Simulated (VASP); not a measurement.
Set up this calculation in VASP 6.6.1, as the native input.

- Task: single point
- Functional: PBE
- Potentials or basis: VASP PAW PBE potentials, release 64 (Li_sv, Pr_3, N), 4f in core
- Cutoff: 750 eV
- k mesh: 5 × 5 × 2
- Occupations: gaussian, width 0.2 eV
- Spin: no spin polarisation
- Dipole correction: no
- Further INCAR settings: ALGO = Normal; EDIFF = 1e-06; NBANDS = 32

The structure of LiPr3N2 lies in POSCAR:

```
LiPr3N2
1.0
    3.2127273064      0.0000000000      0.0000000000
    0.0000000000      3.2127273064      0.0000000000
    0.0000000000      0.0000000000     12.1167794594
Li Pr N
1 3 2
Direct
    0.0000000000      0.0000000000      0.0000000000
    0.5000000000      0.5000000000      0.2511500760
    0.5000000000      0.5000000000      0.5000000000
    0.5000000000      0.5000000000      0.7488499240
    0.0000000000      0.0000000000      0.3557870252
    0.0000000000      0.0000000000      0.6442129748
```

The cell was generated, and may not be a known phase.

One way to write it, as run:

INCAR

```
SYSTEM = LiPr3N2
PREC     = Accurate       ! precision mode
ENCUT    = 750            ! plane-wave cutoff, eV
EDIFF    = 1E-6           ! SCF threshold, eV
ISMEAR   = 0              ! smearing method
SIGMA    = 0.2            ! smearing width, eV
LREAL    = .FALSE.        ! projectors in reciprocal space
LASPH    = .TRUE.         ! aspherical terms in the spheres
NELM     = 200            ! most SCF steps
ALGO     = Normal         ! electronic algorithm
ISIF     = 2              ! what is computed and relaxed
LWAVE    = .FALSE.        ! write WAVECAR
LCHARG   = .FALSE.        ! write CHGCAR
GGA      = PE             ! functional
NBANDS   = 32             ! bands
GGA_COMPAT= .FALSE.      
LMAXMIX  = 6              ! l up to which the mixer works
```

KPOINTS

```
regular mesh
0
G
  5 5 2
  0 0 0
```

Potentials or basis: VASP PAW PBE potentials, release 64 (Li_sv, Pr_3, N), 4f in core.

Run with:

```sh
$ cat potpaw_PBE.64/Li_sv/POTCAR potpaw_PBE.64/Pr_3/POTCAR potpaw_PBE.64/N/POTCAR > POTCAR
$ mpirun -np 1 vasp_std > vasp.out
```

Results of the run:

* Pressure: -0.4 GPa
* Largest force: 0.053 eV/Å
* Band gap on the k mesh: zero (bands 23 and 24 overlap by 2.34 eV)

Caveat: the k points lie up to 0.39 Å⁻¹ apart, too coarse for converged energies and pressures of a metal; spin-orbit coupling is left out, which moves the levels of the heavy elements; the 4f electrons are frozen in the core, so they carry no moment and show no levels; the run has no spin polarisation.

Run time: 52 s on 1 thread of Intel(R) Xeon(R) 6975P-C (Granite Rapids), with other jobs on the host, peak memory 0.34 GiB.
